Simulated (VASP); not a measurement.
Wanted: the native input for a VASP 6.6.1 run.

```
Task                   : single point
Functional             : r2SCAN
Dispersion             : rVV10
Potentials or basis    : VASP PAW PBE potentials, release 64 (Se, W_sv)
Cutoff                 : 440 eV
k mesh                 : 12 × 12 × 1
Occupations            : gaussian, width 0.04 eV
Spin                   : no spin polarisation
Dipole correction      : yes
Further INCAR settings : ALGO = Normal; EDIFF = 1e-06; NBANDS = 20
```

The system is WSe2 (r_r1.a), a slab with vacuum.

```
CELL_PARAMETERS angstrom
3.33035 0.00000 0.00000
-1.66518 2.88417 0.00000
0.00000 0.00000 21.56000
ATOMIC_POSITIONS crystal
Se 0.66667 0.33333 0.34435
Se 0.66667 0.33333 0.49779
W 0.33333 0.66667 0.42102
```

One way to write it, as run:

POSCAR

```
WSe2
1.0
    3.3303547932      0.0000000000      0.0000000000
   -1.6651773966      2.8841718545      0.0000000000
    0.0000000000      0.0000000000     21.5600000000
Se W
2 1
Direct
    0.6666666667      0.3333333333      0.3443496529
    0.6666666667      0.3333333333      0.4977918986
    0.3333333333      0.6666666667      0.4210240646
```

INCAR.step1

```
SYSTEM = WSe2
PREC = Accurate ; ENCUT = 440
ISMEAR = 0 ; SIGMA = 0.04
LREAL = .FALSE. ; LASPH = .TRUE.
NELM = 120 ; LDIPOL = .TRUE.
IDIPOL = 3 ; DIPOL = 0.5 0.5 0.421
NBANDS = 20 ; GGA = PE
ALGO = Normal ; EDIFF = 1E-5
LWAVE = .TRUE. ; LCHARG = .FALSE.
GGA_COMPAT = .FALSE. ; NELMDL = -8
```

INCAR.step2

```
SYSTEM = WSe2
PREC = Accurate ; ENCUT = 440
EDIFF = 1E-6 ; ISMEAR = 0
SIGMA = 0.04 ; LREAL = .FALSE.
LASPH = .TRUE. ; NELM = 120
ALGO = Normal ; ISIF = 2
LWAVE = .FALSE. ; LCHARG = .TRUE.
LDIPOL = .TRUE. ; IDIPOL = 3
DIPOL = 0.5 0.5 0.421 ; METAGGA = R2SCAN
LMIXTAU = .TRUE. ; LUSE_VDW = .TRUE.
IVDW_NL = 2 ; BPARAM = 11.95
CPARAM = 0.0093 ; LELF = .TRUE.
LVHAR = .TRUE. ; LVACPOTAV = .TRUE.
NBANDS = 20 ; ISTART = 1
GGA_COMPAT = .FALSE.
```

KPOINTS

```
Automatic mesh
0
G
  12 12 1
  0 0 0
```

Potentials or basis: VASP PAW PBE potentials, release 64 (Se, W_sv).

Command:

```console
$ cat potpaw_PBE.64/Se/POTCAR potpaw_PBE.64/W_sv/POTCAR > POTCAR
$ cp INCAR.step1 INCAR
$ mpirun -np 1 vasp_std > vasp.out
$ cp INCAR.step2 INCAR
$ mpirun -np 1 vasp_std > vasp.out
```

Results of the run:

- Largest force: 0.082 eV/Å
- Band gap on the k mesh: 1.58 eV, direct

Caveat: the PAW data sets were made with another functional, which shifts forces and pressure a little; spin-orbit coupling is left out, which moves the levels of the heavy elements.

It took 21 min on 1 thread of AMD EPYC 7R13, on a shared host, peak memory 0.61 GiB.
